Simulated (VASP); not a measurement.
The system is YN.

```
Y N
1.0
     0.00000    2.43850    2.43850
     2.43850    0.00000    2.43850
     2.43850    2.43850    0.00000
Y N
1 1
Direct
  0.00000 0.00000 0.00000
  0.50000 0.50000 0.50000
```

Base run:

```yaml
Program: VASP 6.6.1
Functional: PBE
Potentials_or_basis: VASP PAW PBE potentials, release 64 (Y_sv, N)
Cutoff: 600 eV
k_mesh: 9 × 9 × 9
Occupations: gaussian, width 0.1 eV
Spin: no spin polarisation
```

Its results: band gap on the k mesh 0.24 eV (least direct gap 0.64 eV); pressure 2.7 GPa.

Q: The run is repeated on the same cell with these changes: functional from PBE to PBEsol; occupations from gaussian, width 0.1 eV to fermi-dirac, width 0.05 eV. What comes out?

A: Band gap on the k mesh 0.16 eV (least direct gap 0.56 eV); pressure -2.3 GPa.

Caveats: an odd mesh through Γ misses points on the zone boundary, where band edges can lie; the PAW data sets were made with another functional, which shifts forces and pressure a little (at least some runs).

Wall-clock times with 2 atoms in the input: PBE single point, 13 s on one MPI rank of AMD EPYC 9R45 (Zen 5); PBEsol single point, 26 s on one MPI rank of Intel Xeon Platinum 8259CL (Skylake/Cascade Lake). Each time covers all that its run computed. The hosts were shared with other jobs, which can slow a run.
